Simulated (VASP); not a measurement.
Runs of VASP 6.6.1 on Ga. The structure is that of space group P6_3/mmc (No. 194), or close to it. The cells are those of the table. This isn't the form of Ga at room conditions, which is orthorhombic.

```tsv
cell	gap on the mesh (eV)	pressure (GPa)
a = 2.178, b = 2.178, c = 3.601 Å, angles 90.0, 90.0, 120.0°, 2 atoms	none	420.7
a = 2.533, b = 2.533, c = 4.207 Å, angles 90.0, 90.0, 120.0°, 2 atoms	none	64.2
a = 2.406, b = 2.406, c = 3.980 Å, angles 90.0, 90.0, 120.0°, 2 atoms	none	(a)
a = 2.290, b = 2.290, c = 3.787 Å, angles 90.0, 90.0, 120.0°, 2 atoms	none	241.1
```

Alike in all rows: task single point; level LDA; potentials or basis VASP PAW LDA potentials, release 64 (Ga_d); no spin polarisation; k mesh 16 × 16 × 9; cutoff (eV) 500; smearing fermi-dirac 0.05 eV.

Task: Fill in the values left out.

Result: (a) 132.7.

Caveats: the cell stands under pressure.

A k mesh can miss the band edges, and the runs leave out spin-orbit coupling on Ga.

A gap of «none» marks levels without a gap at the run's occupations.

Time and hardware: 4 timed runs behind this (LDA single point; inputs of 2 atoms) took 30 to 46 s of wall time each, on one MPI rank of Intel Xeon (Emerald Rapids) or Intel Xeon 8481C. Launch command: `mpirun -np 1 vasp_std > vasp.out`. The hosts were shared with other jobs.
